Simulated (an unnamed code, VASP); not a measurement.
# Rb3Sn in VASP and in the unnamed code

```
Rb Sn
1.0
     0.00000    4.65858    4.65858
     4.65858    0.00000    4.65858
     4.65858    4.65858    0.00000
Rb Sn
3 1
Direct
  0.25000 0.25000 0.25000
  0.75000 0.75000 0.75000
  0.50000 0.50000 0.50000
  0.00000 0.00000 0.00000
```

Alike in both runs: task relaxation of cell and atoms; functional PBE; k mesh 8 × 8 × 8; occupations gaussian, width 0.1 eV; no spin polarisation.

|  | VASP | unnamed code |
| --- | --- | --- |
| version | VASP 6.6.1 | unnamed code |
| potentials or method | VASP PAW PBE potentials, release 64 (Rb_sv, Sn_d) | scalar-relativistic, plane waves, PAW |
| plane-wave cutoff (eV) | 600 | 420 |
| valence electrons in the cell | 41 | 41 |

|  | VASP | unnamed code | unnamed code less VASP |
| --- | --- | --- | --- |
| gap on the k mesh at the Fermi level, each at its own relaxed structure (eV) | none | none | - |
| relaxed volume (Å³/atom) | 50.55 | 50.55 | 0.000 |
| relaxed length of the cell vector where the two differ most in proportion (Å) | 6.588 | 6.588 | 0.0000 |

A gap of «none» marks a metal or a gap that the smearing closes.

Noted on VASP's run: the relaxation stopped at its first step, so nothing moved.

Run times:

|  | VASP | unnamed code |
| --- | --- | --- |
| wall time | not given | 19 s |
| run on | 1 core | 1 thread |
| processor | Intel Xeon 8259CL | Arm Neoverse V1 |
| launch command | `mpirun -np 1 vasp_std > vasp.out` | `dft run input.yaml --threads 1 --pin off --max-ram 2560MiB --backend cpu --events-out ev --progress --plain --runs-dir out` |

Each run was timed once on a host shared with other jobs, which can slow it. The unnamed code's time covers its whole relaxation, of 2 steps. The unnamed code was a development build. These times show the scale of the cost.
